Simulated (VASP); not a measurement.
A run of VASP 6.6.1 is set up as follows.

INCAR

```
ALGO     = Normal         # electronic algorithm
EDIFF    = 1E-6           # SCF threshold, eV
ENCUT    = 500            # plane-wave cutoff, eV
GGA      = CA             # functional
GGA_COMPAT= False        
ISIF     = 2              # what is computed and relaxed
ISMEAR   = 0              # smearing method
LASPH    = True           # aspherical terms in the spheres
LCHARG   = False          # write CHGCAR
LREAL    = False          # projectors in reciprocal space
LWAVE    = False          # write WAVECAR
NBANDS   = 16             # bands
NELM     = 120            # most SCF steps
PREC     = Accurate       # precision mode
SIGMA    = 0.01           # smearing width, eV
```

File KPOINTS:

```
k-points
0
Gamma
  12 12 12
```

The input POSCAR:

```
GaAs
1.0
    0.0000000000      2.8016260664      2.8016260664
    2.8016260664      0.0000000000      2.8016260664
    2.8016260664      2.8016260664      0.0000000000
Ga As
1 1
Direct
    0.0000000000      0.0000000000      0.0000000000
    0.2500000000      0.2500000000      0.2500000000
```

Potentials or basis: VASP PAW LDA potentials, release 64 (Ga_d, As).

Launch:

```bash
$ cat potpaw_LDA.64/Ga_d/POTCAR potpaw_LDA.64/As/POTCAR > POTCAR
$ mpirun -np 1 vasp_std > vasp.out
```

(1) Predict the pressure.

(2) Estimate the band gap on the k mesh.

Results:

(1) 0.3 GPa.

(2) 0.54 eV.

Caveat: semilocal functionals underestimate gaps, and a narrow one can read as zero.

The LDA single point behind this (2 atoms in its input) took 36 s (wall time) on one MPI rank of Intel Xeon (Emerald Rapids). The host was shared with other jobs, which can slow a run.
